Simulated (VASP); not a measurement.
Wanted: the native input for a VASP 6.6.1 run.

```yaml
Task: single point
Functional: PBE
Dispersion: D3(BJ)
Potentials_or_basis: VASP PAW PBE potentials, release 64 (Si, O)
Cutoff: 520 eV
k_mesh: 2 × 2 × 2
Occupations: gaussian, width 0.02 eV
Spin: no spin polarisation
Dipole_correction: no
Further_INCAR_settings: LREAL = Auto; ALGO = Normal; EDIFF = 1e-06; NBANDS = 78
```

The structure of Si8O15 (a cell with a defect) lies in POSCAR:

```
Si8O15
1.0
    0.0000000000      5.0462000000      4.4946000000
    4.0970000000      0.0000000000      4.4946000000
    4.0970000000      5.0462000000      0.0000000000
Si O
8 15
Direct
    0.1976989438      0.0566676295      0.9600641255
    0.3006868116      0.4835858711      0.0149952858
    0.7832548980      0.9623553899      0.0563634287
    0.1998451160      0.0167795003      0.4840594063
    0.7172528154      0.5380224037      0.4427071545
    0.7964874542      0.9503222730      0.5461265920
    0.3028577625      0.4436573890      0.5389965041
    0.7041022432      0.5499897783      0.9529492014
    0.4080174705      0.5271077910      0.2093835442
    0.2657786120      0.1422056358      0.6274572883
    0.3745801296      0.7053847172      0.5157763763
    0.2503236481      0.2501242227      0.2495172223
    0.0925415485      0.9732349389      0.2896832940
    0.2347988898      0.3581199462      0.8715773934
    0.1259791665      0.7949802069      0.9832636300
    0.9017755866      0.0178888996      0.7117613322
    0.7754706963      0.6492224911      0.1098307186
    0.8679203220      0.2207894630      0.0179012863
    0.9657745916      0.6112004452      0.6451627474
    0.5988244519      0.4824279398      0.7872833123
    0.7251937211      0.8510188451      0.3892411012
    0.6326793661      0.2795275044      0.4811510409
    0.5348193033      0.8891067413      0.8539076595
```

One way to write it, as run:

INCAR

```
SYSTEM = Si8O15
  PREC = Accurate
  ENCUT = 520
  EDIFF = 1E-6
  ISMEAR = 0
  SIGMA = 0.02
  LREAL = Auto
  LASPH = .TRUE.
  NELM = 100
  ALGO = Normal
  ISIF = 2
  LWAVE = .FALSE.
  LCHARG = .TRUE.
  GGA = PE
  IVDW = 12
  LELF = .TRUE.
  LVHAR = .TRUE.
  NBANDS = 78
```

KPOINTS

```
Automatic mesh
0
G
  2 2 2
  0 0 0
```

Potentials or basis: VASP PAW PBE potentials, release 64 (Si, O).

Command:

```sh
$ cat potpaw_PBE.64/Si/POTCAR potpaw_PBE.64/O/POTCAR > POTCAR
$ mpirun -np 1 vasp_std > vasp.out
```

Results of the run:

```json
{
  "Pressure": "11.8 GPa",
  "Largest force": "0.049 eV/Å",
  "Band gap on the k mesh": "0.05 eV",
  "Dispersion energy per atom": "-0.239 eV"
}
```

Caveat: the k points lie up to 0.61 Å⁻¹ apart.

Wall time 7.2 min on 1 thread of Intel(R) Xeon(R) Platinum 8259CL CPU @ 2.50GHz (Skylake/Cascade Lake) (shared host), peak memory 0.35 GiB.
